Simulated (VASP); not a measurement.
Write the native input for VASP 6.6.1 that does the following.

```yaml
Task: single point
Functional: PBE
Potentials_or_basis: VASP PAW PBE potentials, release 64 (Y_sv)
Cutoff: 520 eV
k_mesh: 11 × 11 × 11
Occupations: fermi-dirac, width 0.1 eV
Spin: no spin polarisation
Dipole_correction: no
Further_INCAR_settings: ALGO = Normal; EDIFF = 1e-07; NBANDS = 18
```

The structure of Y lies in POSCAR:

```
Y
1.0
    0.0000000000      3.5472763089      3.5472763089
    3.5472763089      0.0000000000      3.5472763089
    3.5472763089      3.5472763089      0.0000000000
Y
2
Direct
   -0.1250000000     -0.1250000000     -0.1250000000
    0.1250000000      0.1250000000      0.1250000000
```

This isn't the form of Y at room conditions, which is hcp.

One way to write it, as run:

INCAR

```
SYSTEM = Y
  ALGO = Normal
  EDIFF = 1E-7
  ENCUT = 520
  GGA = PE
  ISIF = 2
  ISMEAR = -1
  LASPH = .True.
  LCHARG = .True.
  LELF = .True.
  LREAL = .False.
  LVHAR = .True.
  LWAVE = .False.
  NBANDS = 18
  NELM = 100
  PREC = Accurate
  SIGMA = 0.1
```

KPOINTS

```
k-points
0
Gamma
  11 11 11
  0 0 0
```

Potentials or basis: VASP PAW PBE potentials, release 64 (Y_sv).

Run with:

```sh
$ cat potpaw_PBE.64/Y_sv/POTCAR > POTCAR
$ mpirun -np 1 vasp_std > vasp.out
```

Results of the run:

- Pressure: 0.0 GPa
- Band gap on the k mesh: zero (bands 11 and 12 overlap by 0.56 eV)

Wall time 2 min on 1 thread of Intel Xeon 8481C, on a shared host, peak memory 0.29 GiB.
